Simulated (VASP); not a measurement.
Set up this calculation in VASP 6.6.1, as the native input.

```yaml
Task: single point
Functional: PBE
Potentials_or_basis: VASP PAW PBE potentials, release 64 (Si, C, Al)
Cutoff: 520 eV
k_mesh: 1 × 1 × 1
Occupations: fermi-dirac, width 0.01 eV
Spin: collinear spin
Fixed_moment: 1 μB
Dipole_correction: no
Further_INCAR_settings: LREAL = Auto; ALGO = Normal; EDIFF = 1e-06; NBANDS = 92
```

The structure of AlSi16C16 (a cell with a defect) lies in POSCAR:

```
AlSi16C16
1.0
    6.1879230300      0.0000000600      0.0000000000
   -3.0939615600      5.3588985100      0.0000000000
    0.0000000000      0.0000000000     10.1287833600
Si C Al
16 16 1
Direct
    0.3325407020      0.1668847395      0.9525481043
    0.1684199353      0.3390973557      0.4357160702
    0.0223496280      0.0117638872      0.6792919030
    0.0060857674      0.0036235550      0.1908288984
    0.3270884778      0.6641877778      0.9513789736
    0.1684311061      0.8304877697      0.4357155286
   -0.0053811698      0.4978877813      0.6833016989
   -0.0007681683      0.5002018450      0.1984062644
    0.8362554726      0.1715568620      0.9534440716
    0.6694009147      0.3352848160      0.4398890234
    0.4993599105      0.0260236505      0.6763538408
    0.4971918945      0.0046533575      0.1905104087
    0.8362611914      0.6658427762      0.9534506164
    0.6642101064      0.8327051116      0.4350158795
    0.4994317398      0.4745345597      0.6763188426
    0.4971801406      0.4937407416      0.1905020240
    0.3290650357      0.1651645249      0.7520178183
    0.1654375041      0.3348384438      0.2508328297
    0.0034351015      0.0022957241      0.4971327308
    0.0019597247      0.0015545173      0.0034808070
    0.3381209633      0.6697641779      0.7496902752
    0.1654479064      0.8317658353      0.2508316126
    0.0018398558      0.5014959867      0.4980388993
   -0.0010383734      0.5000556399      0.0075684866
    0.8353178363      0.1657147893      0.7497783702
    0.6689813141      0.3351040359      0.2526067877
    0.4996913588      0.0005461871      0.4954316506
    0.4992194483      0.0015347851      0.0023883101
    0.8353176478      0.6707168690      0.7497893627
    0.6664430851      0.8338242586      0.2476946332
    0.4996914996      0.5003321269      0.4954191726
    0.4992033457      0.4989215131      0.0023675680
   -0.3345714013     -0.1667353104      0.8132662775
```

These files were run (other wordings do the same):

INCAR

```
SYSTEM = AlSi16C16
  PREC = Accurate
  ENCUT = 520
  EDIFF = 1E-6
  ISMEAR = -1
  SIGMA = 0.01
  LREAL = Auto
  LASPH = .True.
  NELM = 200
  ALGO = Normal
  ISIF = 2
  LWAVE = .False.
  LCHARG = .False.
  ISPIN = 2
  MAGMOM = 0 0.01 0.02 0.01 0 0.01 0.02 0 0 0.01 0.02 0 0 0.01 0.02 0 0.01 0 0.02 0.01 0.05 0 0 0 0 0.01 0 0 0 0 0 0 0
  LORBIT = 11
  NUPDOWN = 1.0
  GGA = PE
  NBANDS = 92
  GGA_COMPAT = .False.
```

KPOINTS

```
Automatic mesh
0
Gamma
  1 1 1
  0 0 0
```

Potentials or basis: VASP PAW PBE potentials, release 64 (Si, C, Al).

Command:

```sh
$ cat potpaw_PBE.64/Si/POTCAR potpaw_PBE.64/C/POTCAR potpaw_PBE.64/Al/POTCAR > POTCAR
$ mpirun -np 1 vasp_gam > vasp.out
```

It gave:

```
Pressure                                              : 11.8 GPa
Largest force                                         : 0.019 eV/Å
Net moment                                            : 1.00 μB per cell
Site moments                                          : Si -0.00, +0.01, +0.03, +0.02, +0.00 (each value once); C +0.01, +0.00, +0.02, +0.05, -0.01, -0.00 (each value once); Al +0.01 μB
Valence electrons inside the program's atomic spheres : Si 1.64, 1.66, 1.69, 1.65, 1.60, 1.63 (each value once); C 2.61, 2.60, 2.57, 2.58, 2.51, 2.63, 2.55, 2.56 (each value once); Al 1.01
```

Caveat: the k points lie up to 1.17 Å⁻¹ apart, too coarse for converged energies, forces and pressures; the total moment is fixed, so each spin has its own Fermi level and the state may be an excited one.

Run time: 5.9 min on 1 thread of Intel Xeon 8259CL, with other jobs on the host, peak memory 0.51 GiB.
